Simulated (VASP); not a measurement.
# GaGe3 in VASP: settings compared, part 2 of 2

VASP 6.6.1. Earlier steps stand in the parts before.

## (4) Single point, HSE06

This run uses another cell than the first one, of 18.78 Å³/atom.

Input file POSCAR:

```
GaGe3
1.0
    4.2190787897      0.0000000000      0.0000000000
    0.0000000000      4.2190787897      0.0000000000
    0.0000000000      0.0000000000      4.2190787897
Ge Ga
3 1
Direct
    0.5000000000      0.5000000000      0.0000000000
    0.5000000000      0.0000000000      0.5000000000
    0.0000000000      0.5000000000      0.5000000000
    0.0000000000      0.0000000000      0.0000000000
```

Input file INCAR.step1:

```
PREC = Accurate
ENCUT = 520
EDIFF = 1E-5
ISMEAR = -1
SIGMA = 0.05
LREAL = F
LASPH = T
NELM = 60
ALGO = Normal
ISIF = 2
LWAVE = T
LCHARG = F
GGA = PE
NBANDS = 36
KPAR = 4
```

Input file INCAR.step2:

```
PREC = Accurate
ENCUT = 520
EDIFF = 1E-6
ISMEAR = -1
SIGMA = 0.05
LREAL = F
LASPH = T
NELM = 60
ALGO = Normal
ISIF = 2
LWAVE = F
LCHARG = F
GGA = PE
LHFCALC = T
HFSCREEN = 0.2079
PRECFOCK = Normal
ISTART = 1
NBANDS = 36
KPAR = 4
```

Input file KPOINTS:

```
regular mesh
0
Gamma
  4 4 4
```

Potentials or basis: VASP PAW PBE potentials, release 64 (Ge_d, Ga_d).

Run with:

```bash
cat potpaw_PBE.64/Ge_d/POTCAR potpaw_PBE.64/Ga_d/POTCAR > POTCAR
cp INCAR.step1 INCAR
mpirun -np 4 vasp_std > vasp.out
cp INCAR.step2 INCAR
mpirun -np 4 vasp_std > vasp.out
```

OUTCAR:

```text
PREC = Accurate
   ENCUT = 520
   EDIFF = 1E-6
   ISMEAR = -1
   LREAL = F
   LASPH = T
   NELM = 60
   ISIF = 2
   GGA = PE
   LHFCALC = T
   HFSCREEN = 0.2079
   PRECFOCK = Normal
   ISTART = 1

 ion  position               nearest neighbor table
   1  0.500  0.500  0.000-
   2  0.500  0.000  0.500-
   3  0.000  0.500  0.500-
   4  0.000  0.000  0.000-

  LATTYP: Found a simple cubic cell.
 ALAT       =     4.2190787897

  Lattice vectors:

 A1 = (   4.2190787897,   0.0000000000,   0.0000000000)
 A2 = (   0.0000000000,   4.2190787897,   0.0000000000)
 A3 = (   0.0000000000,   0.0000000000,   4.2190787897)

Analysis of symmetry for initial positions (statically):
=====================================================================
 Subroutine PRICEL returns:
 Original cell was already a primitive cell.

 Routine SETGRP: Setting up the symmetry group for a
 simple cubic supercell.

 Subroutine GETGRP returns: Found 48 space group operations
 (whereof 48 operations were pure point group operations)
 out of a pool of 48 trial point group operations.

The static configuration has the point symmetry O_h .

Analysis of symmetry for dynamics (positions and initial velocities):
=====================================================================
 Subroutine PRICEL returns:
 Original cell was already a primitive cell.

 Routine SETGRP: Setting up the symmetry group for a
 simple cubic supercell.

 Subroutine GETGRP returns: Found 48 space group operations
 (whereof 48 operations were pure point group operations)
 out of a pool of 48 trial point group operations.

The dynamic configuration has the point symmetry O_h .

[... 108 lines left out ...]
  volume/ion in A,a.u.               =      18.78       126.70
  Fermi-wavevector in a.u.,A,eV,Ry     =   1.475632  2.788540 29.626551  2.177490
  Thomas-Fermi vector in A             =   2.590258
   LORBIT       =      0    0 simple, 1 ext, 2 COOP (PROOUT), +10 PAW based schemes
   GGA     = PE    functional components
   LHFCALC =     T    Hartree Fock is set to
   PRECFOCK=normal    Normal, Fast or Accurate (Low or Medium for compatibility)
   ENCUT4O =  -1.0   cutoff for four orbital integrals eV
   NKREDX  =     1    reduce k-point grid by
   NKREDY  =     1    reduce k-point grid by
   NKREDZ  =     1    reduce k-point grid by
   AEXX    =    0.2500 exact exchange contribution
   HFSCREEN=    0.2079 screening length (either q_TF or 0.3 A-1)
   HFSCREENC=   0.2079 screening length for correlation (either q_TF or 0.3 A-1)
   ENCUTFOCK=  -1.0 apply spherical cutoff to Coloumb kernel
   IVDW    =     0    specifies the selected vdW correction
   LEPSILON=     F    determine dielectric tensor
   LRPA    =     F    only Hartree local field effects (RPA)
 non-spin polarized calculation
  energy-cutoff  :      520.00
  volume of cell :       75.10
 maximum number of plane-waves:      2048
 NGX is ok and might be reduce to    32

 number of electron      55.0000035 magnetization

 Free energy of the ion-electron system (eV)
  ---------------------------------------------------
  ext. energy  EPLUGINS =         0.00000000
  ---------------------------------------------------
  free energy    TOTEN  =       -17.93519281 eV

  energy without entropy =      -17.92540001  energy(sigma->0) =      -17.93029641

 E-fermi :   6.5440     XC(G=0):  -9.2480

 val. band max:        6.5232658715   @ k =   0.5000   0.5000   0.0000
 cond. band min:       6.7141272714   @ k =   0.5000   0.0000   0.0000
 fundamental gap:      0.1908613999
 Fermi energy:         6.5439681563

 k-point     1 :       0.0000    0.0000    0.0000
  band No.  band energies     occupation
      1     -21.7191      2.00000
      2     -21.7191      2.00000
      3     -21.7191      2.00000
      4     -21.7096      2.00000
      5     -21.6605      2.00000
      6     -21.6605      2.00000
[... 379 lines left out ...]
     35      16.3450      0.00000
     36      16.3450      0.00000

------------------------ aborting loop because EDIFF is reached ----------------------------------------

  FORCE on cell =-STRESS in cart. coord.  units (eV):
  Direction    XX          YY          ZZ          XY          YZ          ZX
  --------------------------------------------------------------------------------------
  -------------------------------------------------------------------------------------
  Total        0.0829284      0.0829284      0.0829284      0.0000000      0.0000000     -0.0000000
  in kB        1.7691353      1.7691353      1.7691353      0.0000000      0.0000000     -0.0000000
  external PRESSURE =       1.7691353 kB  Pullay stress =       0.0000000 kB

 VOLUME and BASIS-vectors are now :
 -----------------------------------------------------------------------------
  energy-cutoff  :      520.00
  volume of cell :       75.10
      direct lattice vectors                 reciprocal lattice vectors
     4.219078790  0.000000000  0.000000000     0.237018565  0.000000000  0.000000000
     0.000000000  4.219078790  0.000000000     0.000000000  0.237018565  0.000000000
     0.000000000  0.000000000  4.219078790     0.000000000  0.000000000  0.237018565

 POSITION                                       TOTAL-FORCE (eV/Angst)
 -----------------------------------------------------------------------------------
      2.10954      2.10954      0.00000         0.000000      0.000000      0.000000
      2.10954      0.00000      2.10954         0.000000      0.000000      0.000000
      0.00000      2.10954      2.10954         0.000000      0.000000      0.000000
      0.00000      0.00000      0.00000         0.000000      0.000000      0.000000
 -----------------------------------------------------------------------------------
    total drift:                               -0.000004     -0.000003     -0.000002

  FREE ENERGIE OF THE ION-ELECTRON SYSTEM (eV)
  ---------------------------------------------------
  free  energy   TOTEN  =       -17.9351928146 eV

  energy  without entropy=      -17.9254000088  energy(sigma->0) =      -17.93029641
```

Wall time 21 min (4 MPI ranks of Intel Xeon Platinum 8488C (Sapphire Rapids), shared host); peak memory 0.31 GiB.

Results:

- Free energy: -17.9352 eV
- Pressure: 0.2 GPa
- Band gap on the k mesh: zero (an odd number of electrons rules out a gap without spin polarisation)

Caveat: the k points lie up to 0.37 Å⁻¹ apart, too coarse for converged energies and pressures of a metal; the PAW data sets were made with another functional, which shifts forces and pressure a little; an odd number of electrons without spin polarisation forces a metal; a magnetic or distorted state may lie lower.

## (5) Single point, HSE06

This run uses another cell than the first one, of 19.58 Å³/atom.

Input file POSCAR:

```
GaGe3
1.0
    4.2784660000      0.0000000000      0.0000000000
    0.0000000000      4.2784660000      0.0000000000
    0.0000000000      0.0000000000      4.2784660000
Ge Ga
3 1
Direct
    0.5000000000      0.5000000000      0.0000000000
    0.5000000000      0.0000000000      0.5000000000
    0.0000000000      0.5000000000      0.5000000000
    0.0000000000      0.0000000000      0.0000000000
```

Input file INCAR.step1:

```
ALGO = Normal ; EDIFF = 1E-5
ENCUT = 520 ; GGA = PE
ISIF = 2 ; ISMEAR = -1
KPAR = 4 ; LASPH = True
LREAL = False ; LWAVE = True
NBANDS = 36 ; NELM = 100
PREC = Accurate ; SIGMA = 0.05
```

Input file INCAR.step2:

```
ALGO = Normal ; EDIFF = 1E-6
ENCUT = 520 ; GGA = PE
HFSCREEN = 0.2079 ; ISIF = 2
ISMEAR = -1 ; ISTART = 1
KPAR = 4 ; LASPH = True
LCHARG = True ; LHFCALC = True
LREAL = False ; LVHAR = True
LWAVE = False ; NBANDS = 36
NELM = 100 ; PREC = Accurate
PRECFOCK = Normal ; SIGMA = 0.05
```

Input file KPOINTS:

```
k-points
0
Gamma
  4 4 4
```

Potentials or basis: VASP PAW PBE potentials, release 64 (Ge_d, Ga_d).

Run with:

```bash
cat potpaw_PBE.64/Ge_d/POTCAR potpaw_PBE.64/Ga_d/POTCAR > POTCAR
cp INCAR.step1 INCAR
mpirun -np 4 vasp_std > vasp.out
cp INCAR.step2 INCAR
mpirun -np 4 vasp_std > vasp.out
```

OUTCAR:

```text
EDIFF = 1E-6
   ENCUT = 520
   GGA = PE
   HFSCREEN = 0.2079
   ISIF = 2
   ISMEAR = -1
   ISTART = 1
   LASPH = True
   LHFCALC = True
   LREAL = False
   NELM = 100
   PREC = Accurate
   PRECFOCK = Normal

 ion  position               nearest neighbor table
   1  0.500  0.500  0.000-
   2  0.500  0.000  0.500-
   3  0.000  0.500  0.500-
   4  0.000  0.000  0.000-

  LATTYP: Found a simple cubic cell.
[... 577 lines left out ...]

  FORCE on cell =-STRESS in cart. coord.  units (eV):
  Direction    XX          YY          ZZ          XY          YZ          ZX
  --------------------------------------------------------------------------------------
  -------------------------------------------------------------------------------------
  Total       -1.2402907     -1.2402907     -1.2402907      0.0000000      0.0000000     -0.0000000
  in kB      -25.3728835    -25.3728835    -25.3728835      0.0000000      0.0000000     -0.0000000
  external PRESSURE =     -25.3728835 kB  Pullay stress =       0.0000000 kB

 VOLUME and BASIS-vectors are now :
 -----------------------------------------------------------------------------
  energy-cutoff  :      520.00
  volume of cell :       78.32
      direct lattice vectors                 reciprocal lattice vectors
     4.278466000  0.000000000  0.000000000     0.233728631  0.000000000  0.000000000
     0.000000000  4.278466000  0.000000000     0.000000000  0.233728631  0.000000000
     0.000000000  0.000000000  4.278466000     0.000000000  0.000000000  0.233728631

 POSITION                                       TOTAL-FORCE (eV/Angst)
 -----------------------------------------------------------------------------------
      2.13923      2.13923      0.00000         0.000000      0.000000      0.000000
      2.13923      0.00000      2.13923         0.000000      0.000000      0.000000
      0.00000      2.13923      2.13923         0.000000      0.000000      0.000000
      0.00000      0.00000      0.00000         0.000000      0.000000      0.000000
 -----------------------------------------------------------------------------------
    total drift:                                0.000004      0.000004      0.000005

  FREE ENERGIE OF THE ION-ELECTRON SYSTEM (eV)
  ---------------------------------------------------
  free  energy   TOTEN  =       -17.9097077709 eV

  energy  without entropy=      -17.8985398881  energy(sigma->0) =      -17.90412383
```

OUTCAR.step1:

```text
EDIFF = 1E-5
   ENCUT = 520
   GGA = PE
   ISIF = 2
[... 602 lines left out ...]
      2.13923      2.13923      0.00000         0.000000      0.000000      0.000000
      2.13923      0.00000      2.13923         0.000000      0.000000      0.000000
      0.00000      2.13923      2.13923         0.000000      0.000000      0.000000
      0.00000      0.00000      0.00000         0.000000      0.000000      0.000000
 -----------------------------------------------------------------------------------
    total drift:                                0.000000     -0.000000     -0.000000

  FREE ENERGIE OF THE ION-ELECTRON SYSTEM (eV)
  ---------------------------------------------------
  free  energy   TOTEN  =       -15.5142623054 eV

  energy  without entropy=      -15.4938091621  energy(sigma->0) =      -15.50403573
```

OSZICAR.step1:

```text
N       E                     dE             d eps       ncg     rms          rms(c)
DAV:   1     0.435409593668E+03    0.43541E+03   -0.26495E+04   880   0.405E+03
DAV:   2     0.683688041537E+02   -0.36704E+03   -0.35720E+03   720   0.777E+02
DAV:   3    -0.111341388640E+02   -0.79503E+02   -0.78392E+02   776   0.204E+02
DAV:   4    -0.154764939497E+02   -0.43424E+01   -0.43095E+01   840   0.540E+01
DAV:   5    -0.155764916954E+02   -0.99998E-01   -0.99862E-01   800   0.904E+00    0.199E+00
DAV:   6    -0.155303909916E+02    0.46101E-01   -0.10426E-01   900   0.340E+00    0.106E+00
DAV:   7    -0.155149379575E+02    0.15453E-01   -0.28085E-02   908   0.153E+00    0.180E-01
DAV:   8    -0.155142509894E+02    0.68697E-03   -0.38780E-03   784   0.698E-01    0.513E-02
DAV:   9    -0.155142566940E+02   -0.57046E-05   -0.22712E-04   960   0.165E-01    0.216E-02
DAV:  10    -0.155142623054E+02   -0.56114E-05   -0.16203E-05   568   0.392E-02
   1 F= -.15514262E+02 E0= -.15504036E+02  d E =-.204531E-01
```

It took 21 min on 4 MPI ranks of Intel Xeon Platinum 8488C (Sapphire Rapids), shared host; peak memory 0.32 GiB.

What came out:

```
Free energy            : -17.9097 eV
Pressure               : -2.5 GPa
Band gap on the k mesh : zero (an odd number of electrons rules out a gap without spin polarisation)
```

Caveat: the k points lie up to 0.37 Å⁻¹ apart, too coarse for converged energies and pressures of a metal; the PAW data sets were made with another functional, which shifts forces and pressure a little; an odd number of electrons without spin polarisation forces a metal; a magnetic or distorted state may lie lower.

## (6) Single point, PBEsol

This run uses another cell than the first one, of 19.58 Å³/atom.

Input file INCAR:

```
PREC = Accurate
ENCUT = 500
EDIFF = 1E-6
ISMEAR = -1
SIGMA = 0.03
LREAL = False
LASPH = True
NELM = 120
ALGO = Normal
ISIF = 2
LWAVE = False
LCHARG = False
GGA = PS
NBANDS = 36
GGA_COMPAT = False
```

Input file KPOINTS:

```
regular mesh
0
Gamma
  4 4 4
```

POSCAR is that of step 5.

Potentials or basis: VASP PAW PBE potentials, release 64 (Ge_d, Ga_d).

Run with:

```bash
cat potpaw_PBE.64/Ge_d/POTCAR potpaw_PBE.64/Ga_d/POTCAR > POTCAR
mpirun -np 1 vasp_std > vasp.out
```

It took 22 s on 1 thread of Intel Xeon 8481C, shared host; peak memory 0.18 GiB.

The run converged. Its results:

```yaml
Free_energy: -17.2995 eV
Pressure: -3.9 GPa
Band_gap_on_the_k_mesh: zero (an odd number of electrons rules out a gap without spin polarisation)
```

Levels at points of the mesh, in eV from the Fermi level:
| k point | band 25 | band 26 | band 27 | band 28 | band 29 | band 30 |
| --- | --- | --- | --- | --- | --- | --- |
| (0.00, 0.00, 0.00) | -3.75 | -3.75 | -3.31 | 2.64 | 2.64 | 2.64 |
| (0.50, 0.00, 0.00) | -1.90 | -1.90 | -1.28 | -1.28 | 0.01 | 0.22 |
| (0.50, 0.50, 0.00) | -0.74 | -0.15 | -0.15 | 0.06 | 0.27 | 0.27 |
| (0.50, 0.50, 0.50) | -5.17 | -4.85 | -4.85 | -4.85 | 6.61 | 6.61 |

Caveat: the k points lie up to 0.37 Å⁻¹ apart, too coarse for converged energies and pressures of a metal; the PAW data sets were made with another functional, which shifts forces and pressure a little; an odd number of electrons without spin polarisation forces a metal; a magnetic or distorted state may lie lower.

## (7) Summary

| level | cell | k mesh | cutoff (eV) | smearing | grid for exact exchange (PRECFOCK) | share of exact exchange | screening parameter | gap on the mesh (eV) | pressure (GPa) |
| --- | --- | --- | --- | --- | --- | --- | --- | --- | --- |
| PBEsol | a = 4.450, b = 4.450, c = 4.278 Å, 4 atoms | 5 × 5 × 5 | 500 | fermi-dirac 0.05 eV | - | - | - | none | -6.8 |
| PBE0 | a = 4.217 Å, 4 atoms | 4 × 4 × 4 | 520 | fermi-dirac 0.05 eV | Normal | 0.25 | - | none | 0.0 |
| HSE06 | a = 4.219 Å, 4 atoms | 4 × 4 × 4 | 520 | fermi-dirac 0.05 eV | Normal | 0.25 | 0.2079 1/Å | none | 0.2 |
| HSE06 | a = 4.278 Å, 4 atoms | 4 × 4 × 4 | 520 | fermi-dirac 0.05 eV | Normal | 0.25 | 0.2079 1/Å | none | -2.5 |
| PBEsol | a = 4.278 Å, 4 atoms | 4 × 4 × 4 | 500 | fermi-dirac 0.03 eV | - | - | - | none | -3.9 |

Alike in all rows: task single point; potentials or basis VASP PAW PBE potentials, release 64 (Ge_d, Ga_d); no spin polarisation.

Caveats: some runs use coarse meshes; the PAW data sets were made with another functional, which shifts forces and pressure a little; an odd number of electrons without spin polarisation forces a metal; a magnetic or distorted state may lie lower; the cell stands under tension (at least some runs).

Total energies depend on the potentials used, so only differences within one code and one set of settings carry meaning.

The gap in the log of VASP goes by the Fermi energy; the results here count the filled bands.